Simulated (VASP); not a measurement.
# Sr2AlO (P6/mmm) in VASP: notebook

The runs below take Sr2AlO through single point, with PBE.

Program: VASP 6.6.1. These are calculated values, not measurements. Logs are shortened: lines on timing, memory, paths and dates and some standing lists are left out, and cuts for length are marked.

## (1) The cell of the first run

Symmetry: P6/mmm, No. 191, hexagonal system. Conventional cell: a = 6.627 Å, b = 6.627 Å, c = 8.875 Å, α = 90.00°, β = 90.00°, γ = 120.00°. Within 5.0 Å of Sr (site symmetry -6m2) lie 6 Sr at 3.83 Å and 6 O at 4.41 Å and 2 Al at 4.44 Å. Within 3.0 Å of Sr (site symmetry 6/mmm) lie 2 O at 2.24 Å. Within 2.9 Å of Sr (site symmetry 6/mmm) lie 2 O at 2.20 Å. Al (site symmetry -6m2) has 3 Al at 3.83 Å and 5 Sr at 3.83 to 4.44 Å and 6 O at 4.43 Å within 5.0 Å. Within 2.9 Å of O (site symmetry 6mm) lie 2 Sr at 2.20 to 2.24 Å.

The cell was generated, and may not be a known phase.

## (2) Single point, PBE

Input file INCAR:

```
ALGO = Normal ; EDIFF = 1E-6
ENCUT = 520 ; GGA = PE
ISIF = 2 ; ISMEAR = 0
LASPH = T ; LCHARG = T
LELF = T ; LREAL = F
LVHAR = T ; LWAVE = F
NBANDS = 39 ; NELM = 100
PREC = Accurate ; SIGMA = 0.1
```

Input file KPOINTS:

```
k-points
0
Gamma
  6 6 4
```

Input file POSCAR:

```
Sr2AlO
1.0
    6.6271387422      0.0000000000      0.0000000000
   -3.3135693711      5.7392705051      0.0000000000
    0.0000000000      0.0000000000      8.8750428292
Sr Al O
4 2 2
Direct
    0.3333333333      0.6666666667      0.0000000000
    0.6666666667      0.3333333333      0.0000000000
    0.0000000000      0.0000000000      0.5000000000
    0.0000000000      0.0000000000      0.0000000000
    0.3333333333      0.6666666667      0.5000000000
    0.6666666667      0.3333333333      0.5000000000
    0.0000000000      0.0000000000      0.2474381277
    0.0000000000      0.0000000000      0.7525618723
```

Potentials or basis: VASP PAW PBE potentials, release 64 (Sr_sv, Al, O).

The run is started by

```bash
$ cat potpaw_PBE.64/Sr_sv/POTCAR potpaw_PBE.64/Al/POTCAR potpaw_PBE.64/O/POTCAR > POTCAR
$ mpirun -np 1 vasp_std > vasp.out
```

OUTCAR:

```text
EDIFF = 1E-6
   ENCUT = 520
   GGA = PE
   ISIF = 2
   ISMEAR = 0
   LASPH = T
   LREAL = F
   NELM = 100
   PREC = Accurate

 ion  position               nearest neighbor table
   1  0.333  0.667  0.000-   2 3.83   4 3.83   2 3.83   4 3.83   4 3.83   2 3.83
   2  0.667  0.333  0.000-   1 3.83   4 3.83   1 3.83   4 3.83   4 3.83   1 3.83
   3  0.000  0.000  0.500-   7 2.24   8 2.24   5 3.83   6 3.83   5 3.83   6 3.83   6 3.83   5 3.83
                             4 4.44   4 4.44
   4  0.000  0.000  0.000-   7 2.20   8 2.20   1 3.83   2 3.83   1 3.83   2 3.83   2 3.83   1 3.83
                             3 4.44   3 4.44
   5  0.333  0.667  0.500-   3 3.83   3 3.83   3 3.83
   6  0.667  0.333  0.500-   3 3.83   3 3.83   3 3.83
   7  0.000  0.000  0.247-   4 2.20   3 2.24
   8  0.000  0.000  0.753-   4 2.20   3 2.24

  LATTYP: Found a hexagonal cell.
 ALAT       =     6.6271387422
 C/A-ratio  =     1.3391967747

  Lattice vectors:

 A1 = (   6.6271387422,   0.0000000000,   0.0000000000)
 A2 = (  -3.3135693711,   5.7392705051,   0.0000000000)
 A3 = (   0.0000000000,   0.0000000000,   8.8750428292)

Analysis of symmetry for initial positions (statically):
=====================================================================
 Subroutine PRICEL returns:
 Original cell was already a primitive cell.

 Routine SETGRP: Setting up the symmetry group for a
 hexagonal supercell.

 Subroutine GETGRP returns: Found 24 space group operations
 (whereof 24 operations were pure point group operations)
 out of a pool of 24 trial point group operations.

The static configuration has the point symmetry D_6h.

Analysis of symmetry for dynamics (positions and initial velocities):
=====================================================================
 Subroutine PRICEL returns:
 Original cell was already a primitive cell.

 Routine SETGRP: Setting up the symmetry group for a
 hexagonal supercell.

 Subroutine GETGRP returns: Found 24 space group operations
 (whereof 24 operations were pure point group operations)
 out of a pool of 24 trial point group operations.

The dynamic configuration has the point symmetry D_6h.

 Subroutine INISYM returns: Found 24 space group operations
 (whereof 24 operations are pure point group operations),
 and found     1 'primitive' translations

----------------------------------------------------------------------------------------

                                     Primitive cell

  volume of cell :     337.5617

  direct lattice vectors                    reciprocal lattice vectors
     6.627138742  0.000000000  0.000000000     0.150894683  0.087119086  0.000000000
    -3.313569371  5.739270505  0.000000000     0.000000000  0.174238172  0.000000000
     0.000000000  0.000000000  8.875042829     0.000000000  0.000000000  0.112675513

  length of vectors
     6.627138742  6.627138742  8.875042829     0.174238172  0.174238172  0.112675513

  position of ions in fractional coordinates (direct lattice)
     0.333333333  0.666666667  0.000000000
     0.666666667  0.333333333  0.000000000
     0.000000000  0.000000000  0.500000000
     0.000000000  0.000000000  0.000000000
     0.333333333  0.666666667  0.500000000
     0.666666667  0.333333333  0.500000000
     0.000000000  0.000000000  0.247438128
     0.000000000  0.000000000  0.752561872

  ion indices of the primitive-cell ions
   primitive index   ion index
                 1           1
                 2           2
                 3           3
                 4           4
                 5           5
                 6           6
                 7           7
                 8           8

----------------------------------------------------------------------------------------

 KPOINTS: k-points

Automatic generation of k-mesh.
 Grid dimensions read from file:
 generate k-points for:    6    6    4

 Generating k-lattice:

  Cartesian coordinates                     Fractional coordinates (reciprocal lattice)
     0.025149114  0.014519848  0.000000000     0.166666667  0.000000000  0.000000000
     0.000000000  0.029039695  0.000000000     0.000000000  0.166666667  0.000000000
     0.000000000  0.000000000  0.028168878     0.000000000  0.000000000  0.250000000

  Length of vectors
     0.029039695  0.029039695  0.028168878

  Shift w.r.t. Gamma in fractional coordinates (k-lattice)
     0.000000000  0.000000000  0.000000000

 Subroutine IBZKPT returns following result:
 ===========================================

 Found     21 irreducible k-points:

 Following reciprocal coordinates:
            Coordinates               Weight
  0.000000  0.000000  0.000000      1.000000
  0.166667  0.000000  0.000000      6.000000
  0.333333  0.000000  0.000000      6.000000
  0.500000  0.000000  0.000000      3.000000
  0.166667  0.166667  0.000000      6.000000
  0.333333  0.166667  0.000000     12.000000
[... 13 lines left out ...]
  0.333333  0.166667  0.500000     12.000000
  0.333333  0.333333  0.500000      2.000000
   k-points           NKPTS =     21   k-points in BZ     NKDIM =     21   number of bands    NBANDS=     39
   number of dos      NEDOS =    301   number of ions     NIONS =      8
   total plane-waves  NPLWV = 175000
   dimension x,y,z NGX =    50 NGY =   50 NGZ =   70
   dimension x,y,z NGXF=   100 NGYF=  100 NGZF=  140
   ions per type =               4   2   2
   NGX,Y,Z   is equivalent  to a cutoff of  12.54, 12.54, 13.11 a.u.
   NGXF,Y,Z  is equivalent  to a cutoff of  25.09, 25.09, 26.22 a.u.
 SYSTEM =  unknown system
   PREC   = accura    normal or accurate (medium, high low for compatibility)
   ISTART =      0    job   : 0-new  1-cont  2-samecut
   ICHARG =      2    charge: 1-file 2-atom 10-const
   ISPIN  =      1    spin polarized calculation?
   LNONCOLLINEAR =      F non collinear calculations
   LSORBIT =      F    spin-orbit coupling
   LASPH  =      T    aspherical Exc in radial PAW
   ENCUT  =  520.0 eV  38.22 Ry    6.18 a.u.  12.32 12.32 16.50*2*pi/ulx,y,z
   NELM   =    100;   NELMIN=  2; NELMDL= -5     # of ELM steps
   EDIFF  = 0.1E-05   stopping-criterion for ELM
   LREAL  =      F    real-space projection
   EDIFFG = 0.1E-04   stopping-criterion for IOM
   NSW    =      0    number of steps for IOM
   IBRION =     -1    ionic relax: 0-MD 1-quasi-New 2-CG
   NFREE  =      0    steps in history (QN), initial steepest desc. (CG)
   ISIF   =      2    stress and relaxation
   ISYM   =      2    0-nonsym 1-usesym 2-fastsym
   POTIM  = 0.5000    time-step for ionic-motion
   TEBEG  =    0.0;   TEEND  =   0.0 temperature during run
   PSTRESS=    0.0 pullay stress
   NELECT =      58.0000    total number of electrons
   NUPDOWN=      -1.0000    fix difference up-down
   EMIN   =  10.00;   EMAX   =-10.00  energy-range for DOS
   EFERMI =   0.00;   METHOD = LEGACY
   ISMEAR =     0;   SIGMA  =   0.10  broadening in eV -4-tet -1-fermi 0-gaus
   EFERMI_NEDOS =   21; number of points for ismear=-14 and -15
   IALGO  =     38    algorithm
   IMIX   =      4    mixing-type and parameters
     AMIX     =   0.40;   BMIX     =  1.00
     AMIX_MAG =   1.60;   BMIX_MAG =  1.00
  volume/ion in A,a.u.               =      42.20       284.75
  Fermi-wavevector in a.u.,A,eV,Ry     =   0.910122  1.719882 11.270013  0.828323
  Thomas-Fermi vector in A             =   2.034247
   LORBIT       =      0    0 simple, 1 ext, 2 COOP (PROOUT), +10 PAW based schemes
   GGA     = PE    functional components
   LHFCALC =     F    Hartree Fock is set to
   AEXX    =    0.0000 exact exchange contribution
   IVDW    =     0    specifies the selected vdW correction
   LEPSILON=     F    determine dielectric tensor
   LRPA    =     F    only Hartree local field effects (RPA)
 non-spin polarized calculation
 Gauss-broadening in eV      SIGMA  =   0.10
  energy-cutoff  :      520.00
  volume of cell :      337.56
 maximum number of plane-waves:      9177
 NGX is ok and might be reduce to    50

 number of electron      57.9999994 magnetization

 Free energy of the ion-electron system (eV)
  ---------------------------------------------------
  ext. energy  EPLUGINS =         0.00000000
  ---------------------------------------------------
  free energy    TOTEN  =       -24.22259749 eV

  energy without entropy =      -24.16657941  energy(sigma->0) =      -24.19458845

 E-fermi :   0.7183     XC(G=0):  -7.0293

 val. band max:        0.7092859771   @ k =   0.3333   0.0000   0.0000
 cond. band min:       0.7267739309   @ k =   0.3333   0.3333   0.0000
 fundamental gap:      0.0174879539
 Fermi energy:         0.7183074955

 k-point     1 :       0.0000    0.0000    0.0000
  band No.  band energies     occupation
      1     -36.3930      2.00000
      2     -36.3637      2.00000
      3     -33.3675      2.00000
      4     -33.2939      2.00000
      5     -18.4562      2.00000
      6     -18.4562      2.00000
[... 31 lines left out ...]
     38       2.4802      0.00000
     39       2.7572      0.00000

 k-point     2 :       0.1667    0.0000    0.0000
  band No.  band energies     occupation
      1     -36.3913      2.00000
      2     -36.3654      2.00000
      3     -33.3675      2.00000
      4     -33.2939      2.00000
      5     -18.4625      2.00000
      6     -18.4486      2.00000
[... 31 lines left out ...]
     38       2.5526      0.00000
     39       2.6567      0.00000

 k-point     3 :       0.3333    0.0000    0.0000
  band No.  band energies     occupation
      1     -36.3868      2.00000
      2     -36.3699      2.00000
      3     -33.3676      2.00000
      4     -33.2939      2.00000
      5     -18.4743      2.00000
      6     -18.4262      2.00000
[... 31 lines left out ...]
     38       2.7187      0.00000
     39       2.7657      0.00000

 k-point     4 :       0.5000    0.0000    0.0000
  band No.  band energies     occupation
      1     -36.3832      2.00000
      2     -36.3735      2.00000
      3     -33.3677      2.00000
      4     -33.2939      2.00000
      5     -18.4797      2.00000
      6     -18.4081      2.00000
[... 31 lines left out ...]
     38       2.8803      0.00000
     39       3.0942      0.00000
[... 628 lines left out ...]
     38       2.5215      0.00000
     39       2.7232      0.00000

 k-point    20 :       0.3333    0.1667    0.5000
  band No.  band energies     occupation
      1     -36.3832      2.00000
      2     -36.3735      2.00000
      3     -33.3672      2.00000
      4     -33.2944      2.00000
      5     -18.4784      2.00000
      6     -18.4040      2.00000
[... 31 lines left out ...]
     38       2.6427      0.00000
     39       2.8373      0.00000

 k-point    21 :       0.3333    0.3333    0.5000
  band No.  band energies     occupation
      1     -36.3783      2.00000
      2     -36.3783      2.00000
      3     -33.3672      2.00000
      4     -33.2944      2.00000
      5     -18.4798      2.00000
      6     -18.3675      2.00000
[... 31 lines left out ...]
     38       2.6847      0.00000
     39       2.6967      0.00000

------------------------ aborting loop because EDIFF is reached ----------------------------------------

  FORCE on cell =-STRESS in cart. coord.  units (eV):
  Direction    XX          YY          ZZ          XY          YZ          ZX
  --------------------------------------------------------------------------------------
  -------------------------------------------------------------------------------------
  Total        0.0507134      0.0507134      0.9227818      0.0000000      0.0000000     -0.0000000
  in kB        0.2407021      0.2407021      4.3798213      0.0000000      0.0000000     -0.0000000
  external PRESSURE =       1.6204085 kB  Pullay stress =       0.0000000 kB

 VOLUME and BASIS-vectors are now :
 -----------------------------------------------------------------------------
  energy-cutoff  :      520.00
  volume of cell :      337.56
      direct lattice vectors                 reciprocal lattice vectors
     6.627138742  0.000000000  0.000000000     0.150894683  0.087119086  0.000000000
    -3.313569371  5.739270505  0.000000000     0.000000000  0.174238172  0.000000000
     0.000000000  0.000000000  8.875042829     0.000000000  0.000000000  0.112675513

 POSITION                                       TOTAL-FORCE (eV/Angst)
 -----------------------------------------------------------------------------------
     -0.00000      3.82618      0.00000        -0.000000      0.000000      0.000000
      3.31357      1.91309      0.00000         0.000000     -0.000000      0.000000
      0.00000      0.00000      4.43752        -0.000000      0.000000      0.000000
      0.00000      0.00000      0.00000        -0.000000      0.000000      0.000000
     -0.00000      3.82618      4.43752        -0.000000      0.000000      0.000000
      3.31357      1.91309      4.43752         0.000000     -0.000000      0.000000
      0.00000      0.00000      2.19602        -0.000000      0.000000      0.027581
      0.00000      0.00000      6.67902        -0.000000     -0.000000     -0.027581
 -----------------------------------------------------------------------------------
    total drift:                               -0.000000      0.000000     -0.000000

  FREE ENERGIE OF THE ION-ELECTRON SYSTEM (eV)
  ---------------------------------------------------
  free  energy   TOTEN  =       -24.2225974945 eV

  energy  without entropy=      -24.1665794094  energy(sigma->0) =      -24.19458845
```

Wall time 4.1 min (1 thread of Intel Xeon 6975P-C (Granite Rapids), shared host); peak memory 0.57 GiB.

Results:

| Quantity | Value |
| --- | --- |
| Free energy | -24.2226 eV |
| Pressure | 0.2 GPa |
| Largest force | 0.028 eV/Å |
| Band gap on the k mesh | zero (bands 29 and 30 overlap by 0.33 eV) |

Forces on the atoms (eV/Å):
```
Sr   0.000  0.000  0.000
Sr   0.000  0.000  0.000
Sr   0.000  0.000  0.000
Sr   0.000  0.000  0.000
Al   0.000  0.000  0.000
Al   0.000  0.000  0.000
O    0.000  0.000  0.028
O    0.000  0.000 -0.028
```

## (3) Single point, PBE, collinear spin, ferromagnetic start

This run uses another cell than the first one, of 41.60 Å³/atom.

Input file INCAR:

```
SYSTEM = Sr2AlO
  PREC = Accurate
  ENCUT = 520
  EDIFF = 1E-6
  ISMEAR = 0
  SIGMA = 0.1
  LREAL = .FALSE.
  LASPH = .TRUE.
  NELM = 150
  ALGO = Normal
  ISIF = 2
  LWAVE = .FALSE.
  LCHARG = .FALSE.
  ISPIN = 2
  MAGMOM = 0 0 0 0 0 0 1 1
  LORBIT = 11
  GGA = PE
  NBANDS = 43
```

Input file KPOINTS:

```
regular mesh
0
G
  3 3 2
  0 0 0
```

Input file POSCAR:

```
Sr2AlO
1.0
    6.5833302088      0.0000000000      0.0000000000
   -3.2916651044      5.7013312024      0.0000000000
    0.0000000000      0.0000000000      8.8661999301
Sr Al O
4 2 2
Direct
    0.3333333333      0.6666666667      0.0000000000
    0.6666666667      0.3333333333      0.0000000000
    0.0000000000      0.0000000000      0.5000000000
    0.0000000000      0.0000000000      0.0000000000
    0.3333333333      0.6666666667      0.5000000000
    0.6666666667      0.3333333333      0.5000000000
    0.0000000000      0.0000000000      0.2473543260
    0.0000000000      0.0000000000      0.7526456740
```

Potentials or basis: VASP PAW PBE potentials, release 64 (Sr_sv, Al, O).

The run is started by

```bash
$ cat potpaw_PBE.64/Sr_sv/POTCAR potpaw_PBE.64/Al/POTCAR potpaw_PBE.64/O/POTCAR > POTCAR
$ mpirun -np 1 vasp_std > vasp.out
```

Run time: 3.7 min. Hardware: 1 thread of Intel Xeon 6975P-C (Granite Rapids), shared host; peak memory 0.62 GiB.

The run converged. Its results:

```
Free energy                                           : -24.1191 eV
Pressure                                              : 0.1 GPa
Largest force                                         : 0.011 eV/Å
Net moment                                            : 0.72 μB per cell
Site moments                                          : Sr +0.07, -0.00, +0.04 (each value once); Al +0.00; O -0.01 μB
Valence electrons inside the program's atomic spheres : Sr 7.91, 8.08, 8.20 (each value once); Al 0.72; O 4.91
```

Forces on the atoms (eV/Å):
```
Sr   0.000  0.000  0.000
Sr   0.000  0.000  0.000
Sr   0.000  0.000  0.000
Sr   0.000  0.000  0.000
Al   0.000  0.000  0.000
Al   0.000  0.000  0.000
O    0.000  0.000  0.011
O    0.000  0.000 -0.011
```

Stress tensor (GPa, compression positive):
```
-0.10  0.00  0.00
 0.00 -0.10  0.00
 0.00  0.00  0.49
```

Levels at points of the mesh, in eV from the Fermi level:
Spin up:
| k point | band 27 | band 28 | band 29 | band 30 | band 31 | band 32 | band 33 | band 34 |
| --- | --- | --- | --- | --- | --- | --- | --- | --- |
| (0.00, 0.00, 0.00) | -0.52 | -0.31 | -0.31 | -0.03 | 1.07 | 1.07 | 1.38 | 1.38 |
| (0.00, 0.00, 0.50) | -1.25 | -0.33 | -0.33 | -0.19 | 0.94 | 0.94 | 1.20 | 1.36 |
Spin down:
```tsv
k point	band 27	band 28	band 29	band 30	band 31	band 32
(0.00, 0.00, 0.00)	-0.45	-0.29	-0.29	-0.03	1.34	1.34
(0.00, 0.00, 0.50)	-1.25	-0.31	-0.31	-0.07	1.21	1.21
```

Caveat: the k points lie up to 0.37 Å⁻¹ apart; a moment this small can come from the mesh or the smearing.

The gap in the log of VASP goes by the Fermi energy; the results here count the filled bands.